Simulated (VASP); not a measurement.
BrO2F6: single point with PBE

Crystal: BrO2F6.

```
Br O F
1.0
     5.38406    0.00000    0.00000
    -2.69203    4.66273    0.00000
     0.00000    0.00000    4.33636
Br O F
1 2 6
Direct
  0.00000 0.00000 0.00000
  0.66670 0.33330 0.30720
  0.33330 0.66670 0.69280
  0.14400 0.85600 0.20830
  0.14400 0.28800 0.20830
  0.71200 0.85600 0.20830
  0.85600 0.14400 0.79170
  0.28800 0.14400 0.79170
  0.85600 0.71200 0.79170
```

```yaml
Program: VASP 6.6.1
Task: single point
Functional: PBE
Potentials_or_basis: VASP PAW PBE potentials, release 64 (Br, O, F)
Cutoff: 600 eV
k_mesh: 4 × 4 × 4
Occupations: methfessel-paxton, width 0.0821 eV
Spin: no spin polarisation
Dipole_correction: no
Further_INCAR_settings: ALGO = Normal; EDIFF = 1e-06; NBANDS = 40
```

```
Pressure               : 28.1 GPa
Largest force          : 5.295 eV/Å
Band gap on the k mesh : zero (an odd number of electrons rules out a gap without spin polarisation)
```

Forces in eV/Å, atoms in the order of the input:
```
Br   0.000  0.000  0.000
O    0.000  0.000  0.591
O    0.000  0.000 -0.591
F    3.504 -2.023  3.416
F    0.000  4.046  3.416
F   -3.504 -2.023  3.416
F   -3.504  2.023 -3.416
F    3.504  2.023 -3.416
F    0.000 -4.046 -3.416
```

Stress tensor (GPa, compression positive):
```
27.00  0.00  0.00
 0.00 26.99  0.00
 0.00  0.00 30.21
```

Levels at points of the mesh, in eV from the Fermi level:
```tsv
k point	band 27	band 28	band 29	band 30	band 31	band 32	band 33	band 34	band 35	band 36
(0.00, 0.00, 0.00)	-0.42	-0.13	-0.12	0.04	0.11	0.11	0.60	5.40	6.49	6.49
(0.50, 0.00, 0.00)	-0.53	-0.22	-0.18	-0.03	0.00	0.06	0.86	5.81	6.40	6.62
(0.50, 0.50, 0.00)	-0.53	-0.22	-0.18	-0.03	0.00	0.06	0.86	5.81	6.40	6.62
(0.00, 0.00, 0.50)	-0.53	-0.23	-0.16	-0.16	0.08	0.08	0.92	5.44	6.43	6.43
(0.50, 0.00, 0.50)	-0.29	-0.28	-0.15	-0.07	-0.02	0.03	0.84	5.80	6.41	6.57
(0.50, 0.50, 0.50)	-0.29	-0.28	-0.15	-0.07	-0.02	0.03	0.84	5.80	6.41	6.57
```

It took 4.1 min on 1 thread of Intel Xeon 8481C (shared host), peak memory 0.33 GiB.

Caveat: the k points lie up to 0.36 Å⁻¹ apart, too coarse for converged energies and pressures of a metal; an odd number of electrons without spin polarisation forces a metal; a magnetic or distorted state may lie lower.
